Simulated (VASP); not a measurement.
Write the native input for VASP 6.6.1 that does the following.

```yaml
Task: single point
Functional: LDA
Potentials_or_basis: VASP PAW LDA potentials, release 64 (K_sv, F)
Cutoff: 520 eV
k_mesh: 8 × 8 × 8
Occupations: gaussian, width 0.05 eV
Spin: no spin polarisation
Dipole_correction: no
Further_INCAR_settings: ALGO = Normal; EDIFF = 1e-06; NBANDS = 15
```

The structure of KF lies in POSCAR:

```
KF
1.0
    3.2589550000      0.0000000000      0.0000000000
    0.0000000000      3.2589550000      0.0000000000
    0.0000000000      0.0000000000      3.2589550000
K F
1 1
Direct
    0.0000000000      0.0000000000      0.0000000000
    0.5000000000      0.5000000000      0.5000000000
```

One way to write it, as run:

INCAR

```
SYSTEM = KF
PREC     = Accurate       ! precision mode
ENCUT    = 520            ! plane-wave cutoff, eV
EDIFF    = 1E-6           ! SCF threshold, eV
ISMEAR   = 0              ! smearing method
SIGMA    = 0.05           ! smearing width, eV
LREAL    = .FALSE.        ! projectors in reciprocal space
LASPH    = .TRUE.         ! aspherical terms in the spheres
NELM     = 100            ! most SCF steps
ALGO     = Normal         ! electronic algorithm
ISIF     = 2              ! what is computed and relaxed
LWAVE    = .FALSE.        ! write WAVECAR
LCHARG   = .TRUE.         ! write CHGCAR
GGA      = CA             ! functional
LELF     = .TRUE.         ! ELF
LVHAR    = .TRUE.       
NBANDS   = 15             ! bands
```

KPOINTS

```
Automatic mesh
0
G
  8 8 8
  0 0 0
```

Potentials or basis: VASP PAW LDA potentials, release 64 (K_sv, F).

The run is started by

```bash
$ cat potpaw_LDA.64/K_sv/POTCAR potpaw_LDA.64/F/POTCAR > POTCAR
$ mpirun -np 1 vasp_std > vasp.out
```

It gave:

The pressure is -5.7 GPa and the band gap on the k mesh is 5.91 eV (least direct gap 5.96 eV).

Caveat: the cell stands under tension.

Run time: 30 s on 1 thread of AMD EPYC 7571 (shared host), peak memory 0.1 GiB.
